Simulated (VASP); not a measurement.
Input of a VASP 6.6.1 run:

Contents of INCAR:

```
ALGO = Normal
EDIFF = 1E-8
ENCUT = 600
GGA = PS
GGA_COMPAT = F
IBRION = 8
ISIF = 2
ISMEAR = 0
LASPH = T
LCHARG = F
LEPSILON = T
LREAL = F
LWAVE = F
NELM = 120
NSW = 1
PREC = Accurate
SIGMA = 0.01
```

File KPOINTS:

```
k-points
0
Gamma
  5 5 5
```

File POSCAR:

```
PbO
1.0
    3.9900000000      0.0000000000      0.0000000000
    0.0000000000      3.9900000000      0.0000000000
    0.0000000000      0.0000000000      5.0100000000
Pb O
2 2
Direct
    0.5000000000      0.0000000000      0.7600000000
    0.0000000000      0.5000000000      0.2400000000
    0.5000000000      0.5000000000      0.0000000000
    0.0000000000      0.0000000000      0.0000000000
```

Potentials or basis: VASP PAW PBE potentials, release 64 (Pb_d, O).

The run is started by

```sh
$ cat potpaw_PBE.64/Pb_d/POTCAR potpaw_PBE.64/O/POTCAR > POTCAR
$ mpirun -np 1 vasp_std > vasp.out
```

(1) Estimate the electronic dielectric tensor (diagonal).

(2) What does it give for the Born charges (mean of the diagonal)?

(3) Estimate the highest phonon frequency at Γ, LO-TO splitting left out.

Results:

(1) 6.98, 6.98, 6.38.

(2) Pb +2.87; O -2.87 e.

(3) 403 cm⁻¹.

Run time: the PBEsol phonon run behind this took 12 min of wall time on one MPI rank of virtual AMD Turin. The host was shared with other jobs.
